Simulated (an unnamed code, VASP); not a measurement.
**MgSe: VASP beside the unnamed code**

```
CELL_PARAMETERS angstrom
0.00000 2.96842 2.96842
2.96842 0.00000 2.96842
2.96842 2.96842 0.00000
ATOMIC_POSITIONS crystal
Mg 0.00000 0.00000 0.00000
Se 0.25000 0.25000 0.25000
```

Alike in both runs: functional PBEsol; k mesh 8 × 8 × 8; occupations gaussian, width 0.02 eV; no spin polarisation.

The unnamed code relaxed the structure, and its values are those at the end. VASP's run is a single point on that final structure, the one shown.

```csv
,VASP,unnamed code
version,VASP 6.6.1,unnamed code
potentials or method,"VASP PAW PBE potentials, release 64 (Mg, Se), cutoff 600 eV","scalar-relativistic, plane waves, PAW"
valence electrons in the cell,8,26
```

|  | VASP | unnamed code | unnamed code less VASP |
| --- | --- | --- | --- |
| gap on the k mesh at the Fermi level (eV) | 2.52 | 2.52 | -0.002 |
| least direct gap on the mesh (eV) | 2.52 | 2.52 | -0.002 |
| pressure (GPa) | 0.0 | 0.0 | 0.00 |

VASP's potentials were made for PBE, not for PBEsol, and the unnamed code warns of the same on its side. With one functional, cell and mesh, what is left measures potentials, basis and numerics. VASP's potentials hold 8 valence electrons a cell and the unnamed code's 26, so a difference there can come from the potentials and not from the codes.

Run times:

|  | VASP | unnamed code |
| --- | --- | --- |
| wall time | not given | 9.1 s |
| run on | 1 core | 2 threads |
| processor | Intel Xeon Platinum 8488C (Sapphire Rapids) | Intel Xeon Platinum 8259CL (Skylake/Cascade Lake) |
| launch command | `mpirun -np 1 vasp_std > vasp.out` | `dft run input.yaml --threads 2 --pin off --max-ram 5120MiB --backend cpu --events-out ev --progress --plain --runs-dir out` |

Each run was timed once on a host shared with other jobs, which can slow it. The unnamed code's time covers its whole relaxation, of 4 steps. The unnamed code was a development build. These times show the scale of the cost.
